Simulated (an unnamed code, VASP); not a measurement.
# One calculation of NaI, two programs

The input POSCAR:

```
NaI
1.0
    0.0000000000      3.2334440900      3.2334440900
    3.2334440900      0.0000000000      3.2334440900
    3.2334440900      3.2334440900      0.0000000000
Na I
1 1
Direct
    0.0000000000      0.0000000000      0.0000000000
    0.5000000000      0.5000000000      0.5000000000
```

File INCAR.step1:

```
SYSTEM = NaI
PREC = Accurate
ENCUT = 520
ISMEAR = -1
SIGMA = 0.02
LREAL = .False.
LASPH = .True.
NELM = 80
GGA = PE
ALGO = Normal
EDIFF = 1E-4
LWAVE = .True.
LCHARG = .False.
```

The input INCAR.step2:

```
SYSTEM = NaI
PREC = Accurate
ENCUT = 520
EDIFF = 1E-7
ISMEAR = -1
SIGMA = 0.02
LREAL = .False.
LASPH = .True.
NELM = 80
ALGO = Normal
ISIF = 2
LWAVE = .False.
LCHARG = .False.
METAGGA = R2SCAN
LMIXTAU = .True.
IBRION = 2
NSW = 50
EDIFFG = -0.01
ISTART = 1
```

File KPOINTS:

```
regular mesh
0
Gamma
  8 8 8
  0 0 0
```

Input for the unnamed code:

```yaml
crystal:
  lattice:
    - [0.0, 3.23344409, 3.23344409]
    - [3.23344409, 0.0, 3.23344409]
    - [3.23344409, 3.23344409, 0.0]
  atoms:
    - { symbol: Na, position: [0.0, 0.0, 0.0] }
    - { symbol: I, position: [0.5, 0.5, 0.5] }
  symmetry: { tolerance: 0.0003 }
hamiltonian:
  xc: r2scan
  pseudopotentials: { kind: paw, paw: { folder: soft_1 } }
basis:
  ecutwfc: 500
magnetization:
  spin_polarized: false
scf:
  occupations: { method: fermi_dirac, width: 0.02 }
kpoints:
  mp_grid: { grid: [8, 8, 8], shift: [0, 0, 0] }
  band_path:
    path:
      - [0.0, 0.0, 0.0]
      - [0.5, 0.0, 0.5]
      - [0.625, 0.25, 0.625]
      - [0.375, 0.375, 0.75]
      - [0.0, 0.0, 0.0]
      - [0.5, 0.5, 0.5]
      - [0.5, 0.25, 0.75]
      - [0.5, 0.0, 0.5]
    npoints: 10
output:
  forces: true
  stress: true
  eigenvalues: true
  write_potential: true
  elf: true
  volumetric_format: npy
  dos: { e_range: [-12, 8], de: 0.05 }
relax:
  max_steps: 30
```

Alike in both runs: task relaxation of the atoms; functional r2SCAN; k mesh 8 × 8 × 8; occupations fermi-dirac, width 0.02 eV; no spin polarisation.

|  | VASP | unnamed code |
| --- | --- | --- |
| version | VASP 6.6.1 | unnamed code |
| potentials or method | VASP PAW PBE potentials, release 64 (Na_pv, I) | PAW plane waves |
| plane-wave cutoff (eV) | 520 | 500 |
| valence electrons in the cell | 14 | 26 |

```csv
,VASP,unnamed code,unnamed code less VASP
"gap on the k mesh at the Fermi level, each at its own relaxed structure (eV)",4.45,4.44,-0.010
```

VASP's potentials were made for PBE, not for r2SCAN. VASP's potentials hold 14 valence electrons a cell and the unnamed code's 26, so a difference there can come from the potentials and not from the codes. The unnamed code's warnings: stress scf threshold loose.

Neither program's run includes spin-orbit coupling. Noted on VASP's run: the relaxation stopped at its first step, so nothing moved.

Cost of the runs:

|  | unnamed code | VASP |
| --- | --- | --- |
| wall time | 8.1 s | not given |
| run on | 2 threads | 1 core |
| processor | Arm Neoverse V1 | Intel Xeon Platinum 8488C (Sapphire Rapids) |
| launch command | `dft run input.yaml --threads 2 --pin off --max-ram 5632MiB --backend cpu --events-out ev --progress --plain --runs-dir out` | `mpirun -np 1 vasp_std > vasp.out` |

Each time is that of a single run on a shared host, so it is rough. The unnamed code's time covers its whole relaxation. The unnamed code was a development build.
